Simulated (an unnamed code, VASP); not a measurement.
# CuO in VASP and in the unnamed code

File INCAR:

```
  PREC = Accurate
  ENCUT = 520
  EDIFF = 1E-7
  ISMEAR = 0
  SIGMA = 0.1
  LREAL = False
  LASPH = True
  NELM = 100
  ALGO = Normal
  ISIF = 2
  LWAVE = False
  LCHARG = False
  GGA = PS
  NBANDS = 25
```

KPOINTS

```
regular mesh
0
Gamma
  12 12 8
```

The input POSCAR:

```
CuO
1.0
    2.3446500000     -1.7134000000      0.0000000000
    2.3446500000      1.7134000000      0.0000000000
   -0.8605500000      0.0000000000      5.0594400000
Cu O
2 2
Direct
    0.0032000000      0.4968000000      0.0000000000
    0.4968000000      0.0032000000      0.5000000000
    0.5714000000      0.4056000000      0.2537000000
    0.4056000000      0.5714000000      0.7537000000
```

Input for the unnamed code:

```yaml
crystal:
  lattice:
    - [2.34465, -1.7134, 0.0]
    - [2.34465, 1.7134, 0.0]
    - [-0.86055, 0.0, 5.05944]
  atoms:
    - { symbol: Cu, position: [0.0032, 0.4968, 0.0] }
    - { symbol: Cu, position: [0.4968, 0.0032, 0.5] }
    - { symbol: O, position: [0.5714, 0.4056, 0.2537] }
    - { symbol: O, position: [0.4056, 0.5714, 0.7537] }
basis:
  ecutwfc: 420
kpoints:
  mp_grid: { grid: [12, 12, 8] }
hamiltonian:
  xc: pbesol
scf:
  occupations: { method: gaussian, width: 0.1 }
output:
  forces: true
  stress: true
  eigenvalues: true
```

Alike in both runs: task single point; functional PBEsol; k mesh 12 × 12 × 8; occupations gaussian, width 0.1 eV; no spin polarisation.

|  | VASP | unnamed code |
| --- | --- | --- |
| version | VASP 6.6.1 | unnamed code |
| potentials or method | VASP PAW PBE potentials, release 64 (Cu, O) | scalar-relativistic, plane waves, PAW |
| plane-wave cutoff (eV) | 520 | 420 |
| valence electrons in the cell | 34 | 50 |

|  | VASP | unnamed code | unnamed code less VASP |
| --- | --- | --- | --- |
| gap on the k mesh at the Fermi level (eV) | none | none | - |
| pressure (GPa) | -2.0 | -2.7 | -0.66 |
| traceless stress, the component that is largest in VASP (GPa) | 1.89 | 2.26 | +0.370 |
| rms of the force components (eV/Å) | 0.431 | 0.424 | -0.0072 |

VASP's potentials were made for PBE, not for PBEsol. Atom by atom the forces differ by 0.022 eV/Å (rms over components). A gap of «none» marks a metal or a gap that the smearing closes. VASP's potentials hold 34 valence electrons a cell and the unnamed code's 50, so a difference there can come from the potentials and not from the codes.

Run times:

- unnamed code: 36 s of wall time on 1 thread of an Intel Xeon at 2.7 GHz, started by `dft run input.yaml --threads 1 --pin off --max-ram 2560MiB --backend cpu --events-out ev --progress --plain --runs-dir out`.

Each run was timed once on a host shared with other jobs, which can slow it. A time includes anything else that the run computed. The unnamed code was a development build.
